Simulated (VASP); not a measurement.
# Ni (Fm-3m) in VASP: single point with PBE

Aim: the single point of Ni with PBE.

Everything below comes from runs of VASP 6.6.1. Logs are shortened: lines on timing, memory, paths and dates and some standing lists are left out, and cuts for length are marked.

## (1) The cell of the first run

It takes space group Fm-3m (No. 225, cubic). The conventional cell has a = 3.546 Å, b = 3.546 Å, c = 3.546 Å, α = 90.00°, β = 90.00°, γ = 90.00°. Ni (site symmetry m-3m) has 12 Ni at 2.51 Å within 3.3 Å.

## (2) Single point, PBE

Input file INCAR:

```
PREC = Accurate
ENCUT = 600
EDIFF = 1E-6
ISMEAR = 0
SIGMA = 0.1
LREAL = False
LASPH = True
NELM = 120
ALGO = Normal
ISIF = 2
LWAVE = False
LCHARG = False
GGA = PE
ISYM = 0
NBANDS = 17
GGA_COMPAT = False
```

Input file KPOINTS:

```
Automatic mesh
0
Gamma
  14 8 12
```

Input file POSCAR:

```
Ni
1.0
    0.0000000000     -1.7728000000     -1.7728000000
   -3.5456000000     -1.7728000000     -1.7728000000
    0.0000000000      1.7728000000     -1.7728000000
Ni
2
Direct
    0.0000000000      0.0000000000      0.0000000000
    0.0000000000      0.5000000000      0.5000000000
```

Potentials or basis: VASP PAW PBE potentials, release 64 (Ni).

Command:

```console
$ cat potpaw_PBE.64/Ni/POTCAR > POTCAR
$ mpirun -np 1 vasp_std > vasp.out
```

OUTCAR:

```text
PREC = Accurate
   ENCUT = 600
   EDIFF = 1E-6
   ISMEAR = 0
   LREAL = False
   LASPH = True
   NELM = 120
   ISIF = 2
   GGA = PE
   ISYM = 0

 ion  position               nearest neighbor table
   1  0.000  0.000  0.000-   2 2.51   2 2.51   2 2.51   2 2.51   2 2.51   2 2.51   2 2.51   2 2.51

   2  0.000  0.500  0.500-   1 2.51   1 2.51   1 2.51   1 2.51   1 2.51   1 2.51   1 2.51   1 2.51

IMPORTANT INFORMATION: All symmetrisations will be switched off!
NOSYMM: (Re-)initialisation of all symmetry stuff for point group C_1.

----------------------------------------------------------------------------------------

                                     Primitive cell

  volume of cell :      22.2864

  direct lattice vectors                    reciprocal lattice vectors
     0.000000000 -1.772800000 -1.772800000     0.282039711 -0.282039711 -0.282039711
    -3.545600000 -1.772800000 -1.772800000    -0.282039711  0.000000000  0.000000000
     0.000000000  1.772800000 -1.772800000     0.000000000  0.282039711 -0.282039711

  length of vectors
     2.507117803  4.342455416  2.507117803     0.488507110  0.282039711  0.398864385

  position of ions in fractional coordinates (direct lattice)
     0.000000000  0.000000000  0.000000000
     0.000000000  0.500000000  0.500000000

  ion indices of the primitive-cell ions
   primitive index   ion index
                 1           1
                 2           2

----------------------------------------------------------------------------------------

 KPOINTS: Automatic mesh

Automatic generation of k-mesh.
 Grid dimensions read from file:
 generate k-points for:   14    8   12

 Generating k-lattice:

  Cartesian coordinates                     Fractional coordinates (reciprocal lattice)
     0.020145694 -0.020145694 -0.020145694     0.071428571  0.000000000  0.000000000
    -0.035254964  0.000000000  0.000000000     0.000000000  0.125000000  0.000000000
     0.000000000  0.023503309 -0.023503309     0.000000000  0.000000000  0.083333333

  Length of vectors
     0.034893365  0.035254964  0.033238699

  Shift w.r.t. Gamma in fractional coordinates (k-lattice)
     0.000000000  0.000000000  0.000000000

 -----------------------------------------------------------------------------
|                                                                             |
|           W    W    AA    RRRRR   N    N  II  N    N   GGGG   !!!           |
|           W    W   A  A   R    R  NN   N  II  NN   N  G    G  !!!           |
|           W    W  A    A  R    R  N N  N  II  N N  N  G       !!!           |
|           W WW W  AAAAAA  RRRRR   N  N N  II  N  N N  G  GGG   !            |
|           WW  WW  A    A  R   R   N   NN  II  N   NN  G    G                |
|           W    W  A    A  R    R  N    N  II  N    N   GGGG   !!!           |
|                                                                             |
|     Your reciprocal lattice and k-lattice belong to different lattice       |
|     classes:                                                                |
|                                                                             |
|        The reciprocal lattice is simple tetragonal,                         |
|        whereas your k-lattice is simple monoclinic.                         |
|                                                                             |
|     Results are often still useful ...                                      |
|                                                                             |
 -----------------------------------------------------------------------------

 WARNING: IBZKPT: internal override: KBLOWUP is changed to .FALSE.
      ... skipping the blow-up phase ...

 Subroutine IBZKPT returns following result:
 ===========================================

 Found    676 irreducible k-points:

 Following reciprocal coordinates:
            Coordinates               Weight
  0.000000  0.000000  0.000000      1.000000
  0.071429  0.000000  0.000000      2.000000
  0.142857  0.000000  0.000000      2.000000
  0.214286  0.000000  0.000000      2.000000
  0.285714  0.000000  0.000000      2.000000
  0.357143  0.000000  0.000000      2.000000
[... 16 lines left out ...]
  0.000000  0.250000  0.000000      2.000000
  0.071429  0.250000  0.000000      2.000000
 [... further k-points ...]
   k-points           NKPTS =    676   k-points in BZ     NKDIM =    676   number of bands    NBANDS=     17
   number of dos      NEDOS =    301   number of ions     NIONS =      2
   total plane-waves  NPLWV =  14400
   dimension x,y,z NGX =    20 NGY =   36 NGZ =   20
   dimension x,y,z NGXF=    40 NGYF=   72 NGZF=   40
   ions per type =               2
   NGX,Y,Z   is equivalent  to a cutoff of  13.26, 13.78, 13.26 a.u.
   NGXF,Y,Z  is equivalent  to a cutoff of  26.52, 27.56, 26.52 a.u.
 SYSTEM =  unknown system
   PREC   = accura    normal or accurate (medium, high low for compatibility)
   ISTART =      0    job   : 0-new  1-cont  2-samecut
   ICHARG =      2    charge: 1-file 2-atom 10-const
   ISPIN  =      1    spin polarized calculation?
   LNONCOLLINEAR =      F non collinear calculations
   LSORBIT =      F    spin-orbit coupling
   LASPH  =      T    aspherical Exc in radial PAW
   ENCUT  =  600.0 eV  44.10 Ry    6.64 a.u.   5.01  8.67  5.01*2*pi/ulx,y,z
   NELM   =    120;   NELMIN=  2; NELMDL= -5     # of ELM steps
   EDIFF  = 0.1E-05   stopping-criterion for ELM
   LREAL  =      F    real-space projection
   EDIFFG = 0.1E-04   stopping-criterion for IOM
   NSW    =      0    number of steps for IOM
   IBRION =     -1    ionic relax: 0-MD 1-quasi-New 2-CG
   NFREE  =      0    steps in history (QN), initial steepest desc. (CG)
   ISIF   =      2    stress and relaxation
   ISYM   =      0    0-nonsym 1-usesym 2-fastsym
   POTIM  = 0.5000    time-step for ionic-motion
   TEBEG  =    0.0;   TEEND  =   0.0 temperature during run
   PSTRESS=    0.0 pullay stress
   NELECT =      20.0000    total number of electrons
   NUPDOWN=      -1.0000    fix difference up-down
   EMIN   =  10.00;   EMAX   =-10.00  energy-range for DOS
   EFERMI =   0.00;   METHOD = LEGACY
   ISMEAR =     0;   SIGMA  =   0.10  broadening in eV -4-tet -1-fermi 0-gaus
   EFERMI_NEDOS =   21; number of points for ismear=-14 and -15
   IALGO  =     38    algorithm
   IMIX   =      4    mixing-type and parameters
     AMIX     =   0.40;   BMIX     =  1.00
     AMIX_MAG =   1.60;   BMIX_MAG =  1.00
  volume/ion in A,a.u.               =      11.14        75.20
  Fermi-wavevector in a.u.,A,eV,Ry     =   1.579083  2.984035 33.926190  2.493505
  Thomas-Fermi vector in A             =   2.679517
   LORBIT       =      0    0 simple, 1 ext, 2 COOP (PROOUT), +10 PAW based schemes
   GGA     = PE    functional components
   LHFCALC =     F    Hartree Fock is set to
   AEXX    =    0.0000 exact exchange contribution
   IVDW    =     0    specifies the selected vdW correction
   LEPSILON=     F    determine dielectric tensor
   LRPA    =     F    only Hartree local field effects (RPA)
 non-spin polarized calculation
 Gauss-broadening in eV      SIGMA  =   0.10
  energy-cutoff  :      600.00
  volume of cell :       22.29
 maximum number of plane-waves:       776
   NGX = 11   NGY = 17   NGZ = 11

 number of electron      19.9999990 magnetization

 Free energy of the ion-electron system (eV)
  ---------------------------------------------------
  ext. energy  EPLUGINS =         0.00000000
  ---------------------------------------------------
  free energy    TOTEN  =       -10.83414036 eV

  energy without entropy =      -10.79350828  energy(sigma->0) =      -10.81382432

 E-fermi :   8.8402     XC(G=0): -13.1132

 val. band max:        8.8395154052   @ k =   0.2143   0.3750   0.1667
 cond. band min:       8.8408397393   @ k =  -0.2857  -0.1250   0.3333
 fundamental gap:      0.0013243341
 Fermi energy:         8.8401633961

 k-point     1 :       0.0000    0.0000    0.0000
  band No.  band energies     occupation
      1       0.1788      2.00000
      2       4.7255      2.00000
      3       5.2976      2.00000
      4       7.0639      2.00000
      5       7.0645      2.00000
      6       7.0652      2.00000
[... 9 lines left out ...]
     16      28.5567      0.00000
     17      31.8991      0.00000

 k-point     2 :       0.0714    0.0000    0.0000
  band No.  band energies     occupation
      1       0.3748      2.00000
      2       4.7963      2.00000
      3       5.3598      2.00000
      4       7.0125      2.00000
      5       7.1072      2.00000
      6       7.1083      2.00000
[... 9 lines left out ...]
     16      29.2388      0.00000
     17      31.7463      0.00000

 k-point     3 :       0.1429    0.0000    0.0000
  band No.  band energies     occupation
      1       0.9493      2.00000
      2       4.9949      2.00000
      3       5.5322      2.00000
      4       6.8797      2.00000
      5       7.2067      2.00000
      6       7.2075      2.00000
[... 9 lines left out ...]
     16      28.6895      0.00000
     17      29.9028      0.00000

 k-point     4 :       0.2143    0.0000    0.0000
  band No.  band energies     occupation
      1       1.8522      2.00000
      2       5.2383      2.00000
      3       5.7869      2.00000
      4       6.7385      2.00000
      5       7.2415      2.00000
      6       7.2696      2.00000
[... 9 lines left out ...]
     16      26.1473      0.00000
     17      30.3386      0.00000

 k-point     5 :       0.2857    0.0000    0.0000
  band No.  band energies     occupation
      1       2.9535      2.00000
      2       5.2416      2.00000
      3       6.1688      2.00000
      4       6.7305      2.00000
      5       6.9692      2.00000
      6       7.2274      2.00000
[... 9 lines left out ...]
     16      27.8506      0.00000
     17      30.8043      0.00000

 k-point     6 :       0.3571    0.0000    0.0000
  band No.  band energies     occupation
      1       3.9392      2.00000
      2       4.9456      2.00000
      3       6.6384      2.00000
      4       7.1307      2.00000
      5       7.1320      2.00000
      6       7.1322      2.00000
[... 9 lines left out ...]
     16      29.8239      0.00000
     17      31.3906      0.00000

 k-point     7 :       0.4286    0.0000    0.0000
  band No.  band energies     occupation
      1       4.4469      2.00000
      2       4.6704      2.00000
      3       6.9303      2.00000
      4       7.0513      2.00000
      5       7.0516      2.00000
      6       7.0986      2.00000
[... 9 lines left out ...]
     16      31.1468      0.00000
     17      31.9278      0.00000

 k-point     8 :       0.5000    0.0000    0.0000
  band No.  band energies     occupation
      1       4.5678      2.00000
      2       4.5678      2.00000
      3       7.0205      2.00000
      4       7.0205      2.00000
      5       7.0209      2.00000
      6       7.0212      2.00000
[... 9 lines left out ...]
     16      30.9866      0.00000
     17      33.3460      0.00000
[... 203 lines left out ...]
      1       3.6784      2.00000
      2       4.7225      2.00000
      3       6.5059      2.00000
      4       6.7729      2.00000
      5       6.9665      2.00000
      6       7.1269      2.00000
[... 9 lines left out ...]
     16      29.1470      0.00000
     17      31.1926      0.00000

 k-point    20 :      -0.2143    0.1250    0.0000
  band No.  band energies     occupation
      1       2.6019      2.00000
      2       4.9077      2.00000
      3       6.0267      2.00000
      4       6.6301      2.00000
      5       6.9951      2.00000
      6       7.2464      2.00000
[... 9 lines left out ...]
     16      27.2809      0.00000
     17      30.7368      0.00000

 k-point    21 :      -0.1429    0.1250    0.0000
  band No.  band energies     occupation
      1       1.5667      2.00000
      2       4.8836      2.00000
      3       5.7094      2.00000
      4       6.7267      2.00000
      5       7.2891      2.00000
      6       7.3042      2.00000
[... 9 lines left out ...]
     16      26.6693      0.00000
     17      30.1751      0.00000

 k-point    22 :      -0.0714    0.1250    0.0000
  band No.  band energies     occupation
      1       0.7966      2.00000
      2       4.7703      2.00000
      3       5.4869      2.00000
      4       6.8778      2.00000
      5       7.2083      2.00000
      6       7.2120      2.00000
[... 9 lines left out ...]
     16      29.4135      0.00000
     17      30.2216      0.00000

 k-point    23 :       0.0000    0.2500    0.0000
  band No.  band energies     occupation
      1       0.9671      2.00000
      2       4.6220      2.00000
      3       5.5386      2.00000
      4       6.7870      2.00000
      5       7.2842      2.00000
      6       7.2849      2.00000
[... 9 lines left out ...]
     16      28.8165      0.00000
     17      31.2034      0.00000

 k-point    24 :       0.0714    0.2500    0.0000
  band No.  band energies     occupation
      1       0.7130      2.00000
      2       4.7817      2.00000
      3       5.4619      2.00000
      4       6.9059      2.00000
      5       7.1869      2.00000
      6       7.1910      2.00000
[... 9 lines left out ...]
     16      29.3779      0.00000
     17      30.4657      0.00000

 [... further k-points ...]

------------------------ aborting loop because EDIFF is reached ----------------------------------------

  FORCE on cell =-STRESS in cart. coord.  units (eV):
  Direction    XX          YY          ZZ          XY          YZ          ZX
  --------------------------------------------------------------------------------------
  -------------------------------------------------------------------------------------
  Total       -0.7699780     -0.7561563     -0.7561557     -0.0007178      0.0142325     -0.0007178
  in kB      -55.3540840    -54.3604346    -54.3603962     -0.0516008      1.0231839     -0.0516057
  external PRESSURE =     -54.6916383 kB  Pullay stress =       0.0000000 kB

 VOLUME and BASIS-vectors are now :
 -----------------------------------------------------------------------------
  energy-cutoff  :      600.00
  volume of cell :       22.29
      direct lattice vectors                 reciprocal lattice vectors
     0.000000000 -1.772800000 -1.772800000     0.282039711 -0.282039711 -0.282039711
    -3.545600000 -1.772800000 -1.772800000    -0.282039711  0.000000000  0.000000000
     0.000000000  1.772800000 -1.772800000     0.000000000  0.282039711 -0.282039711

 POSITION                                       TOTAL-FORCE (eV/Angst)
 -----------------------------------------------------------------------------------
      0.00000      0.00000      0.00000        -0.000002      0.000000      0.000001
     -1.77280      0.00000     -1.77280         0.000002     -0.000000     -0.000001
 -----------------------------------------------------------------------------------
    total drift:                               -0.000000     -0.000001     -0.000000

  FREE ENERGIE OF THE ION-ELECTRON SYSTEM (eV)
  ---------------------------------------------------
  free  energy   TOTEN  =       -10.8341403596 eV

  energy  without entropy=      -10.7935082845  energy(sigma->0) =      -10.81382432
```

Wall time 6.3 min (1 thread of AMD EPYC 7R13, shared host); peak memory 0.33 GiB.

Results:

```yaml
Free_energy: -10.8341 eV
Pressure: -5.5 GPa
Band_gap_on_the_k_mesh: zero (band 10 reaches 9.01 eV, above the bottom of band 11 at 8.33 eV)
```

Caveat: the run has no spin polarisation. Spin polarisation is off, so any magnetic state and its effect on volume and gap are missing.
